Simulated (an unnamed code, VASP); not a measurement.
## Two plane-wave programs on Ge

```xyz
2
Lattice="-2.4210 2.5713 1.3938 2.4210 -2.5713 1.3938 2.4210 2.5713 -1.3938" Properties=species:S:1:pos:R:3 pbc="T T T"
Ge    2.4210   -1.2857    1.2153
Ge    0.0000    3.8570    0.1786
```

Change from the starting cell: strain -0.030 along x and y, -0.030 along z, atoms carried along.

Alike in both runs: task single point; functional PBEsol; k mesh 20 × 20 × 20; occupations gaussian, width 0.15 eV; no spin polarisation.

|  | VASP | unnamed code |
| --- | --- | --- |
| version | VASP 6.6.1 | unnamed code |
| potentials or method | VASP PAW PBE potentials, release 64 (Ge_d) | scalar-relativistic, plane waves, PAW |
| plane-wave cutoff (eV) | 520 | 420 |
| valence electrons in the cell | 28 | 28 |

```csv
,VASP,unnamed code,unnamed code less VASP
gap on the k mesh at the Fermi level (eV),none,none,-
pressure (GPa),5.1,5.0,-0.04
"traceless stress, the component that is largest in VASP (GPa)",0.93,0.92,-0.004
rms of the force components (eV/Å),0.026,0.025,-0.0009
```

VASP's potentials were made for PBE, not for PBEsol. Atom by atom the forces differ by 0.001 eV/Å (rms over components). A gap of «none» marks a metal or a gap that the smearing closes. With one functional, cell and mesh, what is left measures potentials, basis and numerics.

How long it took:

- unnamed code: 15 s of wall time on 1 thread of an Intel Xeon 6975P-C (Granite Rapids), started by `dft run input.yaml --threads 1 --pin off --max-ram 2560MiB --backend cpu --events-out ev --progress --plain --runs-dir out`.

Each time is that of a single run on a shared host, so it is rough. A time includes anything else that the run computed. The unnamed code was a development build. These times show the scale of the cost.
